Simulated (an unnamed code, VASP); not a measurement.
One calculation of AgI, two programs

INCAR

```
PREC = Accurate ; ENCUT = 500
EDIFF = 1E-6 ; ISMEAR = -1
SIGMA = 0.05 ; LREAL = False
LASPH = True ; NELM = 200
ALGO = Normal ; ISIF = 2
LWAVE = False ; LCHARG = True
LNONCOLLINEAR = True ; MAGMOM = 0 0 0 0 0 0 0 0 0 0 0 0
LORBIT = 11 ; LSORBIT = True
GGA_COMPAT = False ; LORBMOM = True
LMAXMIX = 4 ; GGA = PS
LVHAR = True ; NBANDS = 50
```

Contents of KPOINTS:

```
Automatic mesh
0
Gamma
  5 5 3
```

The input POSCAR:

```
AgI
1.0
    4.5900000000      0.0000000000      0.0000000000
   -2.2950000000      3.9750566034      0.0000000000
    0.0000000000      0.0000000000      7.5200000000
I Ag
2 2
Direct
    0.3333333333      0.6666666667      0.5000000000
    0.6666666667      0.3333333333      0.0000000000
    0.3333333333      0.6666666667      0.1300000000
    0.6666666667      0.3333333333      0.6300000000
```

Contents of input.yaml:

```yaml
crystal:
  lattice:
    - [4.59, 0.0, 0.0]
    - [-2.295, 3.9750566034, 0.0]
    - [0.0, 0.0, 7.52]
  atoms:
    - { symbol: I, position: [0.3333333333, 0.6666666667, 0.5] }
    - { symbol: I, position: [0.6666666667, 0.3333333333, 0.0] }
    - { symbol: Ag, position: [0.3333333333, 0.6666666667, 0.13] }
    - { symbol: Ag, position: [0.6666666667, 0.3333333333, 0.63] }
kpoints:
  mp_grid: { grid: [5, 5, 3] }
  band_path:
    path:
      - [0.0, 0.0, 0.0]
      - [0.5, 0.0, 0.0]
      - [0.3333333333, 0.3333333333, 0.0]
      - [0.0, 0.0, 0.0]
      - [0.0, 0.0, 0.5]
      - [0.5, 0.0, 0.5]
      - [0.3333333333, 0.3333333333, 0.5]
      - [0.0, 0.0, 0.5]
    npoints: 10
scf:
  occupations: { method: fermi_dirac, width: 0.05 }
hamiltonian:
  xc: pbesol
  pseudopotentials: { kind: all_electron, lapw: { basis_error: 0.002 } }
magnetization:
  noncollinear: true
  spin_orbit: true
output:
  forces: true
  stress: true
  eigenvalues: true
```

Alike in both runs: functional PBEsol; k mesh 5 × 5 × 3; occupations fermi-dirac, width 0.05 eV; non-collinear spin, spin-orbit coupling.

|  | VASP | unnamed code |
| --- | --- | --- |
| version | VASP 6.6.1 | unnamed code |
| potentials or method | VASP PAW PBE potentials, release 64 (I, Ag), cutoff 500 eV | all-electron LAPW, relativistic spinors |
| task | single point | band structure |

```csv
,VASP,unnamed code,unnamed code less VASP
pressure (GPa),-0.7,-0.7,+0.04
"traceless stress, the component that is largest in VASP (GPa)",0.29,0.29,+0.004
rms of the force components (eV/Å),0.044,0.044,+0.0003
```

VASP's potentials were made for PBE, not for PBEsol. Atom by atom the forces differ by 0.000 eV/Å (rms over components). The unnamed code ran all-electron here, and VASP with PAW potentials.

Cost of the runs:

|  | VASP | unnamed code |
| --- | --- | --- |
| wall time | not given | 207 s |
| run on | 1 core | 2 threads |
| processor | Intel Xeon Platinum 8375C (Ice Lake) | Arm Neoverse V2 |
| launch command | `mpirun -np 1 vasp_ncl > vasp.out` | `dft run input.yaml --threads 2 --pin off --max-ram 8192MiB --backend cpu --events-out ev --progress --plain --runs-dir out` |

Each run was timed once on a host shared with other jobs, which can slow it. A run may also have computed things that aren't shown. The unnamed code was a development build.
